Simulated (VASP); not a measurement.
A run of VASP 6.6.1 is set up as follows.

File INCAR:

```
PREC     = Accurate       # precision mode
ENCUT    = 600            # plane-wave cutoff, eV
EDIFF    = 1E-6           # SCF threshold, eV
ISMEAR   = 0              # smearing method
SIGMA    = 0.1            # smearing width, eV
LREAL    = False          # projectors in reciprocal space
LASPH    = True           # aspherical terms in the spheres
NELM     = 150            # most SCF steps
ALGO     = Normal         # electronic algorithm
ISIF     = 3              # what is computed and relaxed
LWAVE    = False          # write WAVECAR
LCHARG   = False          # write CHGCAR
ISPIN    = 2              # spin polarisation
MAGMOM   = 0 7 0 0        # initial moments
LORBIT   = 11             # projections on sites
LMAXMIX  = 6              # l up to which the mixer works
GGA      = PE             # functional
IBRION   = 2              # ionic algorithm
NSW      = 90             # ionic steps
EDIFFG   = -0.04          # ionic threshold
```

File KPOINTS:

```
regular mesh
0
Gamma
  4 4 4
```

POSCAR

```
LaGdO2
1.0
   -2.6543207700      2.6543207700      2.8479088800
    2.6543207700     -2.6543207700      2.8479088800
    2.6543207700      2.6543207700     -2.8479088800
La Gd O
1 1 2
Direct
    0.0000000000      0.0000000000      0.0000000000
    0.5000000000      0.5000000000      0.0000000000
    0.5000000000      0.0000000000      0.5000000000
    0.0000000000      0.5000000000      0.5000000000
```

Potentials or basis: VASP PAW PBE potentials, release 64 (La, Gd, O).

Command:

```sh
$ cat potpaw_PBE.64/La/POTCAR potpaw_PBE.64/Gd/POTCAR potpaw_PBE.64/O/POTCAR > POTCAR
$ mpirun -np 1 vasp_std > vasp.out
```

What does it give for the site moments?

La +0.07; Gd +6.82; O -0.02 μB.

Predict the relaxed volume.

21.89 Å³/atom.

Step by step:
```tsv
step	energy change (eV)	largest force (eV/Å)	pressure (GPa)	volume (Å³)
1	0.0000	0.0000	-6.53	80.26
2	-1.5849	0.0000	43.25	67.20
3	-3.5521	0.0000	-13.38	73.08
4	-3.2684	0.0000	12.85	72.10
5	-3.2811	0.0000	11.84	72.32
6	-3.2880	0.0000	11.12	72.51
7	-3.7367	0.0000	-1.74	84.54
8	-3.7380	0.0000	-1.64	84.94
9	-3.8316	0.0000	1.09	86.03
10	-3.8316	0.0000	1.09	86.01
11	-3.8362	0.0000	-0.30	87.95
12	-3.8366	0.0000	0.01	87.54
```

Caveat: the k points lie up to 0.39 Å⁻¹ apart in the final cell; a cell with one magnetic atom can't hold antiferromagnetic order, which such compounds often take; semilocal functionals describe open f shells poorly, which spoils levels, moments and volumes. The state reached can hang on the start; a lower one may exist.

The PBE cell relaxation behind this (4 atoms in its input) needed 36 min on one MPI rank of Intel Xeon 6975P-C (Granite Rapids). The host was shared, so the time is rough.
